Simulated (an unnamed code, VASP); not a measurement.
## Two plane-wave programs on ZrS2

```
Zr S
1.0
     3.75266    0.00000    0.00000
    -1.87633    3.18212    0.00000
     0.00000    0.00000    5.85686
Zr S
1 2
Direct
  0.00000 0.00000 0.00000
  0.33477 0.66954 0.24332
  0.66523 0.33046 0.75668
```

Change from the starting cell: uniaxial_x strain +2.1%.

Alike in both runs: task single point; functional PBE; k mesh 12 × 12 × 4; occupations fermi-dirac, width 0.02 eV; no spin polarisation.

```csv
,VASP,unnamed code
version,VASP 6.6.1,unnamed code
potentials or method,"VASP PAW PBE potentials, release 64 (Zr_sv, S)","plane waves, PAW"
plane-wave cutoff (eV),500,420
valence electrons in the cell,24,24
```

VASP gave:

* gap on the k mesh at the Fermi level (eV): 0.93
* pressure (GPa): 0.1
* traceless stress, the component that is largest in VASP (GPa): -1.86
* rms of the force components (eV/Å): 0.016

Which values does the unnamed code return?

gap on the k mesh at the Fermi level (eV): 0.92; pressure (GPa): 0.1; traceless stress, the component that is largest in VASP (GPa): -1.84; rms of the force components (eV/Å): 0.013.

Atom by atom the forces differ by 0.003 eV/Å (rms over components).

Time and hardware:

|  | VASP | unnamed code |
| --- | --- | --- |
| wall time | not given | 5.4 s |
| run on | 1 core | 4 threads |
| processor | virtual AMD Turin | not recorded |
| launch command | `mpirun -np 1 vasp_std > vasp.out` | `dft run input.yaml --threads 4 --pin off --max-ram 3686MiB --backend cpu --events-out ev --progress --plain --runs-dir out` |

Each run was timed once on a host shared with other jobs, which can slow it. A time includes anything else that the run computed. The unnamed code was a development build. These times show the scale of the cost.
